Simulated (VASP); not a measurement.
# Ta4Ge (I4/m) in VASP: notebook

Ta4Ge is run at these levels: PBE; tasks: single point.

Program: VASP 6.6.1. These are calculated values, not measurements. Logs are shortened: lines on timing, memory, paths and dates and some standing lists are left out, and cuts for length are marked.

## (1) The cell of the first run

The structure is tetragonal, space group I4/m (No. 87). The conventional cell has a = 7.157 Å, b = 7.157 Å, c = 3.487 Å, α = 90.00°, β = 90.00°, γ = 90.00°. Within 3.7 Å of Ta (site symmetry m) lie 11 Ta at 2.84 to 3.49 Å and 3 Ge at 2.84 to 3.25 Å. Ge (site symmetry 4/m) has 12 Ta at 2.84 to 3.25 Å and 2 Ge at 3.49 Å within 3.7 Å.

## (2) Single point, PBE

Input file INCAR:

```
PREC     = Accurate       # precision mode
ENCUT    = 500            # plane-wave cutoff, eV
EDIFF    = 1E-6           # SCF threshold, eV
ISMEAR   = 0              # smearing method
SIGMA    = 0.2            # smearing width, eV
LREAL    = F              # projectors in reciprocal space
LASPH    = T              # aspherical terms in the spheres
NELM     = 120            # most SCF steps
ALGO     = Normal         # electronic algorithm
ISIF     = 2              # what is computed and relaxed
LWAVE    = F              # write WAVECAR
LCHARG   = F              # write CHGCAR
GGA      = PE             # functional
NBANDS   = 37             # bands
GGA_COMPAT= F
```

Input file KPOINTS:

```
Automatic mesh
0
Gamma
  6 6 6
```

Input file POSCAR:

```
Ta4Ge
1.0
   -3.5785286771      3.5785286771      1.7435852954
    3.5785286771     -3.5785286771      1.7435852954
    3.5785286771      3.5785286771     -1.7435852954
Ta Ge
4 1
Direct
    0.4067827287      0.7995940445      0.2063767732
    0.5932172713      0.2004059555      0.7936232268
    0.2004059555      0.4067827287      0.6071886842
    0.7995940445      0.5932172713      0.3928113158
    0.0000000000      0.0000000000      0.0000000000
```

Potentials or basis: VASP PAW PBE potentials, release 64 (Ta_pv, Ge_d).

Launch:

```bash
cat potpaw_PBE.64/Ta_pv/POTCAR potpaw_PBE.64/Ge_d/POTCAR > POTCAR
mpirun -np 1 vasp_std > vasp.out
```

OUTCAR:

```text
PREC = Accurate
   ENCUT = 500
   EDIFF = 1E-6
   ISMEAR = 0
   LREAL = F
   LASPH = T
   NELM = 120
   ISIF = 2
   GGA = PE

 ion  position               nearest neighbor table
   1  0.407  0.800  0.206-   3 2.84   3 2.84   4 2.84   4 2.84   5 2.84   5 2.84   2 2.93   2 2.93
                             2 3.16   4 3.18   3 3.18   5 3.25
   2  0.593  0.200  0.794-   4 2.84   4 2.84   3 2.84   3 2.84   5 2.84   5 2.84   1 2.93   1 2.93
                             1 3.16   3 3.18   4 3.18   5 3.25
   3  0.200  0.407  0.607-   1 2.84   1 2.84   2 2.84   2 2.84   5 2.84   5 2.84   4 2.93   4 2.93
                             4 3.16   2 3.18   1 3.18   5 3.25
   4  0.800  0.593  0.393-   2 2.84   2 2.84   1 2.84   1 2.84   5 2.84   5 2.84   3 2.93   3 2.93
                             3 3.16   1 3.18   2 3.18   5 3.25
   5  0.000  0.000  0.000-   1 2.84   2 2.84   2 2.84   1 2.84   4 2.84   3 2.84   4 2.84   3 2.84
                             4 3.25   3 3.25   1 3.25   2 3.25

  LATTYP: Found a body centered tetragonal cell.
 ALAT       =     7.1570573542
 C/A-ratio  =     0.4872352446

  Lattice vectors:

 A1 = (  -3.5785286771,   3.5785286771,   1.7435852954)
 A2 = (   3.5785286771,  -3.5785286771,   1.7435852954)
 A3 = (   3.5785286771,   3.5785286771,  -1.7435852954)

Analysis of symmetry for initial positions (statically):
=====================================================================
 Subroutine PRICEL returns:
 Original cell was already a primitive cell.

 Routine SETGRP: Setting up the symmetry group for a
 body centered tetragonal supercell.

 Subroutine GETGRP returns: Found  8 space group operations
 (whereof  8 operations were pure point group operations)
 out of a pool of 16 trial point group operations.

The static configuration has the point symmetry C_4h.

Analysis of symmetry for dynamics (positions and initial velocities):
=====================================================================
 Subroutine PRICEL returns:
 Original cell was already a primitive cell.

 Routine SETGRP: Setting up the symmetry group for a
 body centered tetragonal supercell.

 Subroutine GETGRP returns: Found  8 space group operations
 (whereof  8 operations were pure point group operations)
 out of a pool of 16 trial point group operations.

The dynamic configuration has the point symmetry C_4h.

 Subroutine INISYM returns: Found  8 space group operations
 (whereof  8 operations are pure point group operations),
 and found     1 'primitive' translations
[... 96 lines left out ...]
   LNONCOLLINEAR =      F non collinear calculations
   LSORBIT =      F    spin-orbit coupling
   LASPH  =      T    aspherical Exc in radial PAW
   ENCUT  =  500.0 eV  36.75 Ry    6.06 a.u.   9.76  9.76  9.76*2*pi/ulx,y,z
   NELM   =    120;   NELMIN=  2; NELMDL= -5     # of ELM steps
   EDIFF  = 0.1E-05   stopping-criterion for ELM
   LREAL  =      F    real-space projection
   EDIFFG = 0.1E-04   stopping-criterion for IOM
   NSW    =      0    number of steps for IOM
   IBRION =     -1    ionic relax: 0-MD 1-quasi-New 2-CG
   NFREE  =      0    steps in history (QN), initial steepest desc. (CG)
   ISIF   =      2    stress and relaxation
   ISYM   =      2    0-nonsym 1-usesym 2-fastsym
   POTIM  = 0.5000    time-step for ionic-motion
   TEBEG  =    0.0;   TEEND  =   0.0 temperature during run
   PSTRESS=    0.0 pullay stress
   NELECT =      58.0000    total number of electrons
   NUPDOWN=      -1.0000    fix difference up-down
   EMIN   =  10.00;   EMAX   =-10.00  energy-range for DOS
   EFERMI =   0.00;   METHOD = LEGACY
   ISMEAR =     0;   SIGMA  =   0.20  broadening in eV -4-tet -1-fermi 0-gaus
   EFERMI_NEDOS =   21; number of points for ismear=-14 and -15
   IALGO  =     38    algorithm
   IMIX   =      4    mixing-type and parameters
     AMIX     =   0.40;   BMIX     =  1.00
     AMIX_MAG =   1.60;   BMIX_MAG =  1.00
  volume/ion in A,a.u.               =      17.86       120.54
  Fermi-wavevector in a.u.,A,eV,Ry     =   1.417686  2.679038 27.345452  2.009834
  Thomas-Fermi vector in A             =   2.538890
   LORBIT       =      0    0 simple, 1 ext, 2 COOP (PROOUT), +10 PAW based schemes
   GGA     = PE    functional components
   LHFCALC =     F    Hartree Fock is set to
   AEXX    =    0.0000 exact exchange contribution
   IVDW    =     0    specifies the selected vdW correction
   LEPSILON=     F    determine dielectric tensor
   LRPA    =     F    only Hartree local field effects (RPA)
 non-spin polarized calculation
 Gauss-broadening in eV      SIGMA  =   0.20
  energy-cutoff  :      500.00
  volume of cell :       89.31
 maximum number of plane-waves:      2306
   NGX = 19   NGY = 19   NGZ = 19

 number of electron      58.0000000 magnetization

 Free energy of the ion-electron system (eV)
  ---------------------------------------------------
  ext. energy  EPLUGINS =         0.00000000
  ---------------------------------------------------
  free energy    TOTEN  =       -52.13741132 eV

  energy without entropy =      -52.06340031  energy(sigma->0) =      -52.10040581

 E-fermi :   6.2181     XC(G=0): -12.4599

 val. band max:        6.2023595306   @ k =  -0.3333   0.3333   0.1667
 cond. band min:       6.2229339648   @ k =   0.1667   0.1667   0.0000
 fundamental gap:      0.0205744342
 Fermi energy:         6.2180808991

 k-point     1 :       0.0000    0.0000    0.0000
  band No.  band energies     occupation
      1     -28.2909      2.00000
      2     -28.2754      2.00000
      3     -28.0909      2.00000
      4     -28.0909      2.00000
      5     -27.9587      2.00000
      6     -27.8802      2.00000
[... 949 lines left out ...]
     36       9.6206      0.00000
     37       9.9333      0.00000

 [... further k-points ...]
[... 5 lines left out ...]
  --------------------------------------------------------------------------------------
  -------------------------------------------------------------------------------------
  Total        0.0545458      0.0545458      0.0364677     -0.0000001      0.0000000      0.0000000
  in kB        0.9784974      0.9784974      0.6541934     -0.0000022      0.0000000      0.0000000
  external PRESSURE =       0.8703961 kB  Pullay stress =       0.0000000 kB

 VOLUME and BASIS-vectors are now :
 -----------------------------------------------------------------------------
  energy-cutoff  :      500.00
  volume of cell :       89.31
      direct lattice vectors                 reciprocal lattice vectors
    -3.578528677  3.578528677  1.743585295     0.000000000  0.139722228  0.286765437
     3.578528677 -3.578528677  1.743585295     0.139722228  0.000000000  0.286765437
     3.578528677  3.578528677 -1.743585295     0.139722228  0.139722228  0.000000000

 POSITION                                       TOTAL-FORCE (eV/Angst)
 -----------------------------------------------------------------------------------
      2.14421     -0.66716      1.74359         0.038466      0.001015     -0.000000
      1.43432      4.24569      0.00000        -0.038466     -0.001015     -0.000000
      2.91137      1.43432      0.00000         0.001015     -0.038466     -0.000000
      0.66716      2.14421      1.74359        -0.001015      0.038466     -0.000000
      0.00000      0.00000      0.00000         0.000000     -0.000000      0.000000
 -----------------------------------------------------------------------------------
    total drift:                               -0.000000     -0.000000      0.000000

  FREE ENERGIE OF THE ION-ELECTRON SYSTEM (eV)
  ---------------------------------------------------
  free  energy   TOTEN  =       -52.1374113155 eV

  energy  without entropy=      -52.0634003063  energy(sigma->0) =      -52.10040581
```

stdout:

```text
POSCAR found type information on POSCAR TaGe
 POSCAR found :  2 types and       5 ions
 scaLAPACK will be used
 LDA part: xc-table for (Slater+PW92), standard interpolation
 POSCAR, INCAR and KPOINTS ok, starting setup
 FFT: planning ... GRIDC
 FFT: planning ... GRID_SOFT
 FFT: planning ... GRID
 WAVECAR not read
 entering main loop
```

Wall time 2.8 min (1 thread of Intel Xeon 8481C, shared host); peak memory 0.29 GiB.

Results:

```
Free energy            : -52.1374 eV
Pressure               : 0.1 GPa
Largest force          : 0.038 eV/Å
Band gap on the k mesh : zero (bands 29 and 30 overlap by 0.48 eV)
```

Forces on the atoms (eV/Å):
```
Ta   0.038  0.001  0.000
Ta  -0.038 -0.001  0.000
Ta   0.001 -0.038  0.000
Ta  -0.001  0.038  0.000
Ge   0.000  0.000  0.000
```

Caveat: spin-orbit coupling is left out, which moves the levels of the heavy elements.

## (3) Single point, PBE

Input file INCAR:

```
ALGO = Normal ; EDIFF = 1E-6
ENCUT = 500 ; GGA = PE
GGA_COMPAT = F ; ISIF = 2
ISMEAR = 0 ; LASPH = T
LCHARG = F ; LREAL = F
LWAVE = F ; NBANDS = 37
NELM = 120 ; PREC = Accurate
SIGMA = 0.2
```

Input file KPOINTS:

```
k-points
0
Gamma
  5 5 5
```

Input file POSCAR:

```
Ta4Ge
1.0
   -3.5807519472      3.5807519472      1.7403625554
    3.5807519472     -3.5807519472      1.7403625554
    3.5807519472      3.5807519472     -1.7403625554
Ta Ge
4 1
Direct
    0.4065799886      0.7995136663      0.2060936549
    0.7995136663      0.5934200114      0.3929336776
    0.5934200114      0.2004863337      0.7939063451
    0.2004863337      0.4065799886      0.6070663224
    0.0000000000      0.0000000000      0.0000000000
```

Potentials or basis: VASP PAW PBE potentials, release 64 (Ta_pv, Ge_d).

Launch:

```bash
cat potpaw_PBE.64/Ta_pv/POTCAR potpaw_PBE.64/Ge_d/POTCAR > POTCAR
mpirun -np 1 vasp_std > vasp.out
```

Wall time 1.7 min (1 thread of Intel Xeon 8481C, shared host); peak memory 0.26 GiB.

It converged, with:

- Free energy: -52.1119 eV
- Pressure: 0.3 GPa
- Largest force: 0.008 eV/Å
- Band gap on the k mesh: zero (bands 29 and 30 overlap by 0.59 eV)

Forces in eV/Å, atoms in the order of the input:
```
Ta   0.004  0.008  0.000
Ta  -0.008  0.004  0.000
Ta  -0.004 -0.008  0.000
Ta   0.008 -0.004  0.000
Ge   0.000  0.000  0.000
```

Stress tensor (GPa, compression positive):
```
0.38 0.00 0.00
0.00 0.38 0.00
0.00 0.00 0.18
```

Levels at points of the mesh, in eV from the Fermi level:
| k point | band 25 | band 26 | band 27 | band 28 | band 29 | band 30 | band 31 | band 32 | band 33 | band 34 |
| --- | --- | --- | --- | --- | --- | --- | --- | --- | --- | --- |
| (0.00, 0.00, 0.00) | -1.90 | -1.04 | -0.71 | -0.23 | -0.11 | -0.11 | 1.49 | 1.49 | 1.51 | 2.15 |

Caveat: the k points lie up to 0.40 Å⁻¹ apart, too coarse for converged energies and pressures of a metal; spin-orbit coupling is left out, which moves the levels of the heavy elements.

The gap in the log of VASP goes by the Fermi energy; the results here count the filled bands.